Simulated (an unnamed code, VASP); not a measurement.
# One calculation of CdTe, two programs

```xyz
2
Lattice="0.0599 3.2565 3.2565 3.2565 0.0599 3.2565 3.2565 3.2565 0.0599" Properties=species:S:1:pos:R:3 pbc="T T T"
Cd    0.0116    0.0116    0.0116
Te    1.6316    1.6316    1.6316
```

Change from the starting cell: strained cell.

Alike in both runs: task relaxation of the atoms; functional PBEsol; k mesh 6 × 6 × 6; occupations gaussian, width 0.02 eV; no spin polarisation.

```csv
,VASP,unnamed code
version,VASP 6.6.1,unnamed code
potentials or method,"VASP PAW PBE potentials, release 64 (Cd, Te), cutoff 450 eV","scalar-relativistic, plane waves, PAW"
valence electrons in the cell,18,36
```

|  | VASP | unnamed code | unnamed code less VASP |
| --- | --- | --- | --- |
| gap on the k mesh at the Fermi level, each at its own relaxed structure (eV) | 0.64 | 0.64 | -0.003 |

VASP's potentials were made for PBE, not for PBEsol, and the unnamed code warns of the same on its side. VASP's potentials hold 18 valence electrons a cell and the unnamed code's 36, so a difference there can come from the potentials and not from the codes. The unnamed code's warnings: stress scf threshold loose.

Neither program's run includes spin-orbit coupling.

Time and hardware:

|  | VASP | unnamed code |
| --- | --- | --- |
| wall time | not given | 6.8 s |
| run on | 1 core | 4 threads |
| processor | Intel Xeon 8259CL | Intel Xeon Platinum 8375C (Ice Lake) |
| launch command | `mpirun -np 1 vasp_std > vasp.out` | `dft run input.yaml --threads 4 --pin off --max-ram 10240MiB --backend cpu --events-out ev --progress --plain --runs-dir out` |

Each time is that of a single run on a host shared with other jobs, which can slow it. The unnamed code's time covers its whole relaxation, of 3 steps. The unnamed code was a development build. These times show the scale of the cost.
